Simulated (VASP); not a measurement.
# InSb (P1) in VASP: a series of runs, part 2 of 2

VASP 6.6.1. The steps go on from the part before.

### Step 3. Single point, PBE

File INCAR:

```
SYSTEM = InSb
PREC     = Accurate       ! precision mode
ENCUT    = 520            ! plane-wave cutoff, eV
EDIFF    = 1E-7           ! SCF threshold, eV
ISMEAR   = -1             ! smearing method
SIGMA    = 0.02           ! smearing width, eV
LREAL    = Auto         
LASPH    = .TRUE.         ! aspherical terms in the spheres
NELM     = 100            ! most SCF steps
ALGO     = Normal         ! electronic algorithm
ISIF     = 2              ! what is computed and relaxed
LWAVE    = .FALSE.        ! write WAVECAR
LCHARG   = .TRUE.         ! write CHGCAR
GGA      = PE             ! functional
LELF     = .TRUE.         ! ELF
LVHAR    = .TRUE.       
NBANDS   = 86             ! bands
```

File KPOINTS:

```
Automatic mesh
0
G
  2 2 2
  0 0 0
```

File POSCAR:

```
InSb
1.0
    0.0000000000      6.0844212426      6.0844212426
    6.0844212426      0.0000000000      6.0844212426
    6.0844212426      6.0844212426      0.0000000000
In Sb
8 8
Direct
    0.0083518215      0.0008584218     -0.0094515152
   -0.0033453469      0.0116590383      0.4947324289
   -0.0083886368      0.4933913811      0.0084612814
   -0.0024496989      0.5000413151      0.5013489169
    0.5030008407      0.0020429223      0.0032247932
    0.4914653146      0.0101005498      0.5006080083
    0.5130048324      0.4898131443     -0.0068725518
    0.5018137105      0.4884819577      0.4992902166
    0.2400291567      0.2645087241      0.2564300593
    0.2380024233      0.2507020700      0.7598995559
    0.2557550567      0.7418717936      0.2485461541
    0.2641652239      0.7486091640      0.7534641862
    0.7487443453      0.2572690052      0.2421365881
    0.7516917908      0.2440461370      0.7426062923
    0.7485637201      0.7458462883      0.2534655210
    0.7497920210      0.7505524877      0.7516161879
```

Potentials or basis: VASP PAW PBE potentials, release 64 (In_d, Sb).

Started as:

```sh
> cat potpaw_PBE.64/In_d/POTCAR potpaw_PBE.64/Sb/POTCAR > POTCAR
> mpirun -np 1 vasp_std > vasp.out
```

OUTCAR:

```text
SYSTEM = InSb
   PREC = Accurate
   ENCUT = 520
   EDIFF = 1E-7
   ISMEAR = -1
   LREAL = Auto
   LASPH = .TRUE.
   NELM = 100
   ISIF = 2
   GGA = PE

 ion  position               nearest neighbor table
   1  0.008  0.001  0.991-  10 2.92  12 2.98  14 3.07  11 3.08  13 3.09  15 3.13
   2  0.997  0.012  0.495-  14 2.92   9 3.02  13 3.05  16 3.09  11 3.14  12 3.20
   3  0.992  0.493  0.008-  13 2.91  10 2.99   9 3.02  15 3.03  16 3.04  12 3.21
   4  0.998  0.500  0.501-   9 2.92  15 3.02  10 3.04  11 3.04  16 3.05  14 3.05
   5  0.503  0.002  0.003-  14 2.99  15 3.02  16 3.06  11 3.09  10 3.09   9 3.14
   6  0.491  0.010  0.501-  12 2.98   9 3.02  10 3.04  13 3.07  16 3.10  15 3.11
[... 8 lines left out ...]
  15  0.749  0.746  0.253-   5 3.02   4 3.02   3 3.03   8 3.07   6 3.11   1 3.13
  16  0.750  0.751  0.752-   7 3.03   3 3.04   4 3.05   5 3.06   2 3.09   6 3.10

  LATTYP: Found a face centered cubic cell.
 ALAT       =    12.1688424852

  Lattice vectors:

 A1 = (   0.0000000000,   6.0844212426,   6.0844212426)
 A2 = (   6.0844212426,   0.0000000000,   6.0844212426)
 A3 = (   6.0844212426,   6.0844212426,   0.0000000000)

Analysis of symmetry for initial positions (statically):
=====================================================================
 Subroutine PRICEL returns:
 Original cell was already a primitive cell.

 Routine SETGRP: Setting up the symmetry group for a
 face centered cubic supercell.

 Subroutine GETGRP returns: Found  1 space group operations
 (whereof  1 operations were pure point group operations)
 out of a pool of 48 trial point group operations.

The static configuration has the point symmetry C_1 .

Analysis of symmetry for dynamics (positions and initial velocities):
=====================================================================
 Subroutine PRICEL returns:
 Original cell was already a primitive cell.

 Routine SETGRP: Setting up the symmetry group for a
 face centered cubic supercell.

[... 138 lines left out ...]
  Thomas-Fermi vector in A             =   2.255990
   LORBIT       =      0    0 simple, 1 ext, 2 COOP (PROOUT), +10 PAW based schemes
   GGA     = PE    functional components
   LHFCALC =     F    Hartree Fock is set to
   AEXX    =    0.0000 exact exchange contribution
   IVDW    =     0    specifies the selected vdW correction
   LEPSILON=     F    determine dielectric tensor
   LRPA    =     F    only Hartree local field effects (RPA)
 non-spin polarized calculation
  energy-cutoff  :      520.00
  volume of cell :      450.49
 maximum number of plane-waves:     12150
 NGX is ok and might be reduce to    64
   NGX = 31   NGY = 31   NGZ = 31

 number of electron     143.9999992 magnetization

 Free energy of the ion-electron system (eV)
  ---------------------------------------------------
  ext. energy  EPLUGINS =         0.00000000
  ---------------------------------------------------
  free energy    TOTEN  =       -50.63534581 eV

  energy without entropy =      -50.59361860  energy(sigma->0) =      -50.61448221

 E-fermi :   6.9517     XC(G=0):  -9.8397

 val. band max:        6.9501658843   @ k =   0.5000   0.0000   0.5000
 cond. band min:       6.9568939132   @ k =   0.0000   0.5000   0.0000
 fundamental gap:      0.0067280289
 Fermi energy:         6.9517424613

 k-point     1 :       0.0000    0.0000    0.0000
  band No.  band energies     occupation
      1      -7.5452      2.00000
      2      -7.5343      2.00000
      3      -7.5172      2.00000
      4      -7.4466      2.00000
      5      -7.4400      2.00000
      6      -7.4272      2.00000
[... 685 lines left out ...]
     83      10.3463      0.00000
     84      10.3601      0.00000
 [bands above 84 left out]

------------------------ aborting loop because EDIFF is reached ----------------------------------------

  FORCE on cell =-STRESS in cart. coord.  units (eV):
  Direction    XX          YY          ZZ          XY          YZ          ZX
  --------------------------------------------------------------------------------------
  -------------------------------------------------------------------------------------
  Total       10.2204586      8.6746111     10.8160124     -0.2139333      0.3378065     -0.2251026
  in kB       36.3490569     30.8512511     38.4671438     -0.7608537      1.2014088     -0.8005773
  external PRESSURE =      35.2224839 kB  Pullay stress =       0.0000000 kB

 VOLUME and BASIS-vectors are now :
 -----------------------------------------------------------------------------
  energy-cutoff  :      520.00
  volume of cell :      450.49
      direct lattice vectors                 reciprocal lattice vectors
     0.000000000  6.084421243  6.084421243    -0.082177085  0.082177085  0.082177085
     6.084421243  0.000000000  6.084421243     0.082177085 -0.082177085  0.082177085
     6.084421243  6.084421243  0.000000000     0.082177085  0.082177085 -0.082177085

 POSITION                                       TOTAL-FORCE (eV/Angst)
 -----------------------------------------------------------------------------------
      6.03214      6.07773      0.05604         0.022099      0.038373     -0.270459
      3.08110      9.07423      6.13501        -0.232544      0.063962     -0.019912
      3.05348      6.08486      9.03538         0.199560      0.014517      0.278820
      6.09288      9.11993      9.11198         0.172411     -0.014661     -0.035779
      0.03205      3.08009      3.07290        -0.101499     -0.042497     -0.228359
      3.10737      6.03619      3.05174         0.040855      0.169686      0.077375
[... 8 lines left out ...]
      6.08023      6.09677      9.09262        -0.234237     -0.007186     -0.085288
      9.13983      9.13520      9.12873        -0.045819     -0.100083      0.092886
 -----------------------------------------------------------------------------------
    total drift:                                0.007666     -0.003545      0.041031

  FREE ENERGIE OF THE ION-ELECTRON SYSTEM (eV)
  ---------------------------------------------------
  free  energy   TOTEN  =       -50.6353458134 eV

  energy  without entropy=      -50.5936186012  energy(sigma->0) =      -50.61448221
```

Run time: 21 min. Hardware: 1 thread of Intel Xeon Platinum 8375C at 2.90GHz (Ice Lake), shared host; peak memory 0.67 GiB.

What came out:

- Free energy: -50.6353 eV
- Pressure: 3.5 GPa
- Largest force: 0.439 eV/Å
- Band gap on the k mesh: zero (bands 72 and 73 overlap by 0.37 eV)

Forces on the atoms (eV/Å):
```
In   0.022  0.038 -0.270
In  -0.233  0.064 -0.020
In   0.200  0.015  0.279
In   0.172 -0.015 -0.036
In  -0.101 -0.042 -0.228
In   0.041  0.170  0.077
In   0.206 -0.053  0.042
In   0.188 -0.055  0.123
Sb   0.302 -0.109 -0.067
Sb   0.064  0.003 -0.080
Sb  -0.208  0.194  0.179
Sb   0.034  0.338  0.278
Sb  -0.167 -0.274 -0.240
Sb  -0.239 -0.165 -0.044
Sb  -0.234 -0.007 -0.085
Sb  -0.046 -0.100  0.093
```

Levels at points of the mesh, in eV from the Fermi level:
| k point | band 70 | band 71 | band 72 | band 73 | band 74 | band 75 |
| --- | --- | --- | --- | --- | --- | --- |
| (0.00, 0.00, 0.00) | 0.29 | 0.29 | 0.30 | 0.30 | 0.31 | 0.31 |
| (0.50, 0.00, 0.00) | -0.21 | -0.13 | -0.10 | -0.07 | -0.04 | 0.01 |
| (0.00, 0.50, 0.00) | -0.23 | -0.16 | -0.11 | -0.07 | -0.03 | 0.01 |
| (0.00, 0.00, 0.50) | -0.21 | -0.18 | -0.15 | -0.08 | -0.06 | 0.02 |
| (0.50, 0.50, 0.50) | -0.23 | -0.17 | -0.13 | -0.08 | -0.06 | 0.06 |
| (0.50, 0.50, 0.00) | -0.05 | 0.01 | 0.07 | 0.14 | 0.26 | 1.34 |
| (0.00, 0.50, 0.50) | -0.04 | -0.01 | 0.10 | 0.12 | 0.28 | 1.34 |
| (0.50, 0.00, 0.50) | -0.03 | 0.00 | 0.10 | 0.18 | 0.22 | 1.31 |

Caveat: the k points lie up to 0.45 Å⁻¹ apart; the atoms stand as in a frame of molecular dynamics; semilocal functionals underestimate gaps, so a narrow gap can read as zero; spin-orbit coupling is left out, which moves the levels of the heavy elements.
